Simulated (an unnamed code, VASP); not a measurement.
# KLa: VASP beside the unnamed code

```
CELL_PARAMETERS angstrom
1.93071 -1.11469 7.57483
0.00000 2.22939 7.57483
-1.93071 -1.11469 7.57483
ATOMIC_POSITIONS crystal
K 0.00000 0.00000 0.00000
La 0.50000 0.50000 0.50000
```

Change from the starting cell: volume scaled by 1.06.

Alike in both runs: task single point; functional PBE; k mesh 11 × 11 × 11; occupations fermi-dirac, width 0.05 eV; no spin polarisation.

|  | VASP | unnamed code |
| --- | --- | --- |
| version | VASP 6.6.1 | unnamed code |
| potentials or method | VASP PAW PBE potentials, release 64 (K_sv, La), cutoff 520 eV | all-electron LAPW, scalar-relativistic |

|  | VASP | unnamed code | unnamed code less VASP |
| --- | --- | --- | --- |
| pressure (GPa) | -0.7 | -0.7 | +0.02 |
| traceless stress, the component that is largest in VASP (GPa) | 0.12 | 0.11 | -0.003 |

The unnamed code ran all-electron here, and VASP with PAW potentials.

Spin-orbit coupling is off throughout.

Time and hardware:

|  | VASP | unnamed code |
| --- | --- | --- |
| wall time | not given | 34 s |
| run on | 1 core | 1 thread |
| processor | AMD EPYC 9R45 (Zen 5) | AMD EPYC 7R43 (Zen 3) |
| launch command | `mpirun -np 1 vasp_std > vasp.out` | `dft run input.yaml --threads 1 --pin off --max-ram 2048MiB --backend cpu --events-out ev --progress --plain --runs-dir out` |

Each time is that of a single run on a host shared with other jobs, which can slow it. A time includes anything else that the run computed. The unnamed code was a development build. These times show the scale of the cost.
